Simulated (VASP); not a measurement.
# K2PtC6N6 (P-31m) in VASP: single point with PBE

Aim: the single point of K2PtC6N6 with PBE.

All numbers are computed with VASP 6.6.1; they aren't measurements. Logs are shortened: lines on timing, memory, paths and dates and some standing lists are left out, and cuts for length are marked.

## 1. The cell of the first run

Symmetry: P-31m, No. 162, trigonal system. Conventional cell: a = 7.393 Å, b = 7.393 Å, c = 6.661 Å, α = 90.00°, β = 90.00°, γ = 120.00°. K (site symmetry 32) has 6 N at 2.83 Å and 6 C at 3.67 Å within 3.7 Å. Within 2.7 Å of Pt (site symmetry -3m) lie 6 C at 2.02 Å. Within 1.6 Å of C (site symmetry m) lie 1 N at 1.16 Å. N (site symmetry m) has 1 C at 1.16 Å within 1.6 Å.

## 2. Single point, PBE

The input, INCAR:

```
SYSTEM = K2PtC6N6
ALGO = Normal ; EDIFF = 1E-6
ENCUT = 700 ; GGA = PE
GGA_COMPAT = .FALSE. ; ISIF = 2
ISMEAR = -1 ; LASPH = .TRUE.
LCHARG = .TRUE. ; LELF = .TRUE.
LREAL = Auto ; LVHAR = .TRUE.
LWAVE = .FALSE. ; NBANDS = 58
NELM = 120 ; PREC = Accurate
SIGMA = 0.05
```

The input, KPOINTS:

```
k-points
0
G
  5 5 5
  0 0 0
```

The input, POSCAR:

```
K2PtC6N6
1.0
    7.3927988720      0.0000000000      0.0000000000
   -3.6963994360      6.4023516282      0.0000000000
    0.0000000000      0.0000000000      6.6613000000
K Pt C N
2 1 6 6
Direct
    0.3333333333      0.6666666667      0.5000000000
    0.6666666667      0.3333333333      0.5000000000
    0.0000000000      0.0000000000      0.0000000000
    0.2230062416      0.2230062416      0.1739738714
    0.7769937584      0.0000000000      0.1739738714
    0.0000000000      0.7769937584      0.1739738714
    0.7769937584      0.7769937584      0.8260261286
    0.0000000000      0.2230062416      0.8260261286
    0.2230062416      0.0000000000      0.8260261286
    0.3513219900      0.3513219900      0.2750804217
    0.6486780100      0.0000000000      0.2750804217
    0.0000000000      0.6486780100      0.2750804217
    0.6486780100      0.6486780100      0.7249195783
    0.0000000000      0.3513219900      0.7249195783
    0.3513219900      0.0000000000      0.7249195783
```

Potentials or basis: VASP PAW PBE potentials, release 64 (K_sv, Pt_sv_GW, C, N).

On the command line:

```
$ cat potpaw_PBE.64/K_sv/POTCAR potpaw_PBE.64/Pt_sv_GW/POTCAR potpaw_PBE.64/C/POTCAR potpaw_PBE.64/N/POTCAR > POTCAR
$ mpirun -np 1 vasp_std > vasp.out
```

OUTCAR:

```text
SYSTEM = K2PtC6N6
   EDIFF = 1E-6
   ENCUT = 700
   GGA = PE
   ISIF = 2
   ISMEAR = -1
   LASPH = .TRUE.
   LREAL = Auto
   NELM = 120
   PREC = Accurate

 ion  position               nearest neighbor table
   1  0.333  0.667  0.500-
   2  0.667  0.333  0.500-
   3  0.000  0.000  0.000-   4 2.02   6 2.02   7 2.02   8 2.02   5 2.02   9 2.02
   4  0.223  0.223  0.174-  10 1.16   3 2.02
   5  0.777  0.000  0.174-  11 1.16   3 2.02
   6  0.000  0.777  0.174-  12 1.16   3 2.02
   7  0.777  0.777  0.826-  13 1.16   3 2.02
   8  0.000  0.223  0.826-  14 1.16   3 2.02
   9  0.223  0.000  0.826-  15 1.16   3 2.02
  10  0.351  0.351  0.275-   4 1.16
  11  0.649  0.000  0.275-   5 1.16
  12  0.000  0.649  0.275-   6 1.16
  13  0.649  0.649  0.725-   7 1.16
  14  0.000  0.351  0.725-   8 1.16
  15  0.351  0.000  0.725-   9 1.16

  LATTYP: Found a hexagonal cell.
 ALAT       =     7.3927988720
 C/A-ratio  =     0.9010525128

  Lattice vectors:

 A1 = (   7.3927988720,   0.0000000000,   0.0000000000)
 A2 = (  -3.6963994360,   6.4023516282,   0.0000000000)
 A3 = (   0.0000000000,   0.0000000000,   6.6613000000)

Analysis of symmetry for initial positions (statically):
=====================================================================
 Subroutine PRICEL returns:
 Original cell was already a primitive cell.

 Routine SETGRP: Setting up the symmetry group for a
 hexagonal supercell.

 Subroutine GETGRP returns: Found 12 space group operations
 (whereof 12 operations were pure point group operations)
 out of a pool of 24 trial point group operations.

The static configuration has the point symmetry D_3d.

Analysis of symmetry for dynamics (positions and initial velocities):
=====================================================================
 Subroutine PRICEL returns:
 Original cell was already a primitive cell.

 Routine SETGRP: Setting up the symmetry group for a
 hexagonal supercell.

 Subroutine GETGRP returns: Found 12 space group operations
 (whereof 12 operations were pure point group operations)
 out of a pool of 24 trial point group operations.

The dynamic configuration has the point symmetry D_3d.

 Subroutine INISYM returns: Found 12 space group operations
 (whereof 12 operations are pure point group operations),
 and found     1 'primitive' translations

----------------------------------------------------------------------------------------

                                     Primitive cell

  volume of cell :     315.2880

  direct lattice vectors                    reciprocal lattice vectors
     7.392798872  0.000000000  0.000000000     0.135266767  0.078096304  0.000000000
    -3.696399436  6.402351628  0.000000000     0.000000000  0.156192608  0.000000000
     0.000000000  0.000000000  6.661300000     0.000000000  0.000000000  0.150120847

  length of vectors
     7.392798872  7.392798872  6.661300000     0.156192608  0.156192608  0.150120847

  position of ions in fractional coordinates (direct lattice)
     0.333333333  0.666666667  0.500000000
     0.666666667  0.333333333  0.500000000
     0.000000000  0.000000000  0.000000000
     0.223006242  0.223006242  0.173973871
     0.776993758  0.000000000  0.173973871
     0.000000000  0.776993758  0.173973871
     0.776993758  0.776993758  0.826026129
     0.000000000  0.223006242  0.826026129
     0.223006242  0.000000000  0.826026129
     0.351321990  0.351321990  0.275080422
     0.648678010  0.000000000  0.275080422
     0.000000000  0.648678010  0.275080422
     0.648678010  0.648678010  0.724919578
     0.000000000  0.351321990  0.724919578
     0.351321990  0.000000000  0.724919578

  ion indices of the primitive-cell ions
   primitive index   ion index
                 1           1
                 2           2
                 3           3
                 4           4
                 5           5
                 6           6
                 7           7
                 8           8
                 9           9
                10          10
                11          11
                12          12
                13          13
                14          14
                15          15

----------------------------------------------------------------------------------------

 KPOINTS: k-points

Automatic generation of k-mesh.
 Grid dimensions read from file:
 generate k-points for:    5    5    5

 Generating k-lattice:

  Cartesian coordinates                     Fractional coordinates (reciprocal lattice)
     0.027053353  0.015619261  0.000000000     0.200000000  0.000000000  0.000000000
     0.000000000  0.031238522  0.000000000     0.000000000  0.200000000  0.000000000
     0.000000000  0.000000000  0.030024169     0.000000000  0.000000000  0.200000000

  Length of vectors
     0.031238522  0.031238522  0.030024169

  Shift w.r.t. Gamma in fractional coordinates (k-lattice)
     0.000000000  0.000000000  0.000000000

 Subroutine IBZKPT returns following result:
 ===========================================

 Found     19 irreducible k-points:

 Following reciprocal coordinates:
            Coordinates               Weight
  0.000000  0.000000  0.000000      1.000000
  0.200000  0.000000  0.000000      6.000000
  0.400000  0.000000  0.000000      6.000000
  0.200000  0.200000  0.000000      6.000000
  0.400000  0.200000  0.000000      6.000000
  0.000000  0.000000  0.200000      2.000000
[... 11 lines left out ...]
  0.400000  0.200000  0.400000      6.000000
 -0.200000 -0.400000  0.400000      6.000000
   k-points           NKPTS =     19   k-points in BZ     NKDIM =     19   number of bands    NBANDS=     58
   number of dos      NEDOS =    301   number of ions     NIONS =     15
   total plane-waves  NPLWV = 245760
   dimension x,y,z NGX =    64 NGY =   64 NGZ =   60
   dimension x,y,z NGXF=   128 NGYF=  128 NGZF=  120
   ions per type =               2   1   6   6
   NGX,Y,Z   is equivalent  to a cutoff of  14.39, 14.39, 14.97 a.u.
   NGXF,Y,Z  is equivalent  to a cutoff of  28.78, 28.78, 29.95 a.u.
 SYSTEM =  K2PtC6N6
   PREC   = accura    normal or accurate (medium, high low for compatibility)
   ISTART =      0    job   : 0-new  1-cont  2-samecut
   ICHARG =      2    charge: 1-file 2-atom 10-const
   ISPIN  =      1    spin polarized calculation?
   LNONCOLLINEAR =      F non collinear calculations
   LSORBIT =      F    spin-orbit coupling
   LASPH  =      T    aspherical Exc in radial PAW
   ENCUT  =  700.0 eV  51.45 Ry    7.17 a.u.  15.95 15.95 14.37*2*pi/ulx,y,z
   NELM   =    120;   NELMIN=  2; NELMDL= -5     # of ELM steps
   EDIFF  = 0.1E-05   stopping-criterion for ELM
   LREAL  =      T    real-space projection
   EDIFFG = 0.1E-04   stopping-criterion for IOM
   NSW    =      0    number of steps for IOM
   IBRION =     -1    ionic relax: 0-MD 1-quasi-New 2-CG
   NFREE  =      0    steps in history (QN), initial steepest desc. (CG)
   ISIF   =      2    stress and relaxation
   ISYM   =      2    0-nonsym 1-usesym 2-fastsym
   POTIM  = 0.5000    time-step for ionic-motion
   TEBEG  =    0.0;   TEEND  =   0.0 temperature during run
   PSTRESS=    0.0 pullay stress
   NELECT =      90.0000    total number of electrons
   NUPDOWN=      -1.0000    fix difference up-down
   EMIN   =  10.00;   EMAX   =-10.00  energy-range for DOS
   EFERMI =   0.00;   METHOD = LEGACY
   ISMEAR =    -1;   SIGMA  =   0.05  broadening in eV -4-tet -1-fermi 0-gaus
   EFERMI_NEDOS =   21; number of points for ismear=-14 and -15
   IALGO  =     38    algorithm
   IMIX   =      4    mixing-type and parameters
     AMIX     =   0.40;   BMIX     =  1.00
     AMIX_MAG =   1.60;   BMIX_MAG =  1.00
  volume/ion in A,a.u.               =      21.02       141.84
  Fermi-wavevector in a.u.,A,eV,Ry     =   1.077920  2.036973 15.808766  1.161912
  Thomas-Fermi vector in A             =   2.213845
   LORBIT       =      0    0 simple, 1 ext, 2 COOP (PROOUT), +10 PAW based schemes
   GGA     = PE    functional components
   LHFCALC =     F    Hartree Fock is set to
   AEXX    =    0.0000 exact exchange contribution
   IVDW    =     0    specifies the selected vdW correction
   LEPSILON=     F    determine dielectric tensor
   LRPA    =     F    only Hartree local field effects (RPA)
 non-spin polarized calculation
  energy-cutoff  :      700.00
  volume of cell :      315.29
 maximum number of plane-waves:     13284
   NGX = 31   NGY = 31   NGZ = 29

 number of electron      90.0000002 magnetization

 Free energy of the ion-electron system (eV)
  ---------------------------------------------------
  ext. energy  EPLUGINS =         0.00000000
  ---------------------------------------------------
  free energy    TOTEN  =      -113.29859228 eV

  energy without entropy =     -113.29859228  energy(sigma->0) =     -113.29859228

 E-fermi :  -2.1742     XC(G=0):  -7.2064

 val. band max:       -3.5925244982   @ k =  -0.2000  -0.4000   0.4000
 cond. band min:       2.0791425097   @ k =   0.4000   0.2000   0.4000
 fundamental gap:      5.6716670080
 Fermi energy:        -2.1742111624

 k-point     1 :       0.0000    0.0000    0.0000
  band No.  band energies     occupation
      1    -102.2134      2.00000
      2     -56.2589      2.00000
      3     -56.2589      2.00000
      4     -56.2470      2.00000
      5     -29.3749      2.00000
      6     -29.3656      2.00000
[... 1129 lines left out ...]
     56       3.8563      0.00000
     57       4.8388      0.00000
 [bands above 57 left out]

------------------------ aborting loop because EDIFF is reached ----------------------------------------

  FORCE on cell =-STRESS in cart. coord.  units (eV):
  Direction    XX          YY          ZZ          XY          YZ          ZX
  --------------------------------------------------------------------------------------
  -------------------------------------------------------------------------------------
  Total        2.2920085      2.2920085      2.5633924      0.0000000      0.0000000      0.0000000
  in kB       11.6471430     11.6471430     13.0262158      0.0000000      0.0000000      0.0000000
  external PRESSURE =      12.1068339 kB  Pullay stress =       0.0000000 kB

 VOLUME and BASIS-vectors are now :
 -----------------------------------------------------------------------------
  energy-cutoff  :      700.00
  volume of cell :      315.29
      direct lattice vectors                 reciprocal lattice vectors
     7.392798872  0.000000000  0.000000000     0.135266767  0.078096304  0.000000000
    -3.696399436  6.402351628  0.000000000     0.000000000  0.156192608  0.000000000
     0.000000000  0.000000000  6.661300000     0.000000000  0.000000000  0.150120847

 POSITION                                       TOTAL-FORCE (eV/Angst)
 -----------------------------------------------------------------------------------
     -0.00000      4.26823      3.33065        -0.000000      0.000000      0.000000
      3.69640      2.13412      3.33065        -0.000000      0.000000      0.000000
      0.00000      0.00000      0.00000        -0.000000      0.000000      0.000000
      0.82432      1.42776      1.15889        -0.173146     -0.299898     -0.240100
      5.74416      0.00000      1.15889         0.346292     -0.000000     -0.240100
     -2.87208      4.97459      1.15889        -0.173146      0.299898     -0.240100
      2.87208      4.97459      5.50241         0.173146      0.299898      0.240100
     -0.82432      1.42776      5.50241         0.173146     -0.299898      0.240100
      1.64864      0.00000      5.50241        -0.346292      0.000000      0.240100
      1.29863      2.24929      1.83239         0.161523      0.279767      0.224731
      4.79555      0.00000      1.83239        -0.323047      0.000000      0.224731
     -2.39777      4.15306      1.83239         0.161523     -0.279767      0.224731
      2.39777      4.15306      4.82891        -0.161523     -0.279767     -0.224731
     -1.29863      2.24929      4.82891        -0.161523      0.279767     -0.224731
      2.59725      0.00000      4.82891         0.323047     -0.000000     -0.224731
 -----------------------------------------------------------------------------------
    total drift:                                0.000000     -0.000000      0.000000

  FREE ENERGIE OF THE ION-ELECTRON SYSTEM (eV)
  ---------------------------------------------------
  free  energy   TOTEN  =      -113.2985922849 eV

  energy  without entropy=     -113.2985922849  energy(sigma->0) =     -113.29859228
```

Wall time 11 min (1 thread of Intel Xeon Platinum 8375C at 2.90GHz (Ice Lake), shared host); peak memory 0.75 GiB.

Results:

- Free energy: -113.2986 eV
- Pressure: 1.2 GPa
- Largest force: 0.421 eV/Å
- Band gap on the k mesh: 5.67 eV (least direct gap 5.68 eV)

Forces on the atoms (eV/Å):
```
K    0.000  0.000  0.000
K    0.000  0.000  0.000
Pt   0.000  0.000  0.000
C   -0.173 -0.300 -0.240
C    0.346  0.000 -0.240
C   -0.173  0.300 -0.240
C    0.173  0.300  0.240
C    0.173 -0.300  0.240
C   -0.346  0.000  0.240
N    0.162  0.280  0.225
N   -0.323  0.000  0.225
N    0.162 -0.280  0.225
N   -0.162 -0.280 -0.225
N   -0.162  0.280 -0.225
N    0.323  0.000 -0.225
```

Caveat: spin-orbit coupling is left out, which moves the levels of the heavy elements.
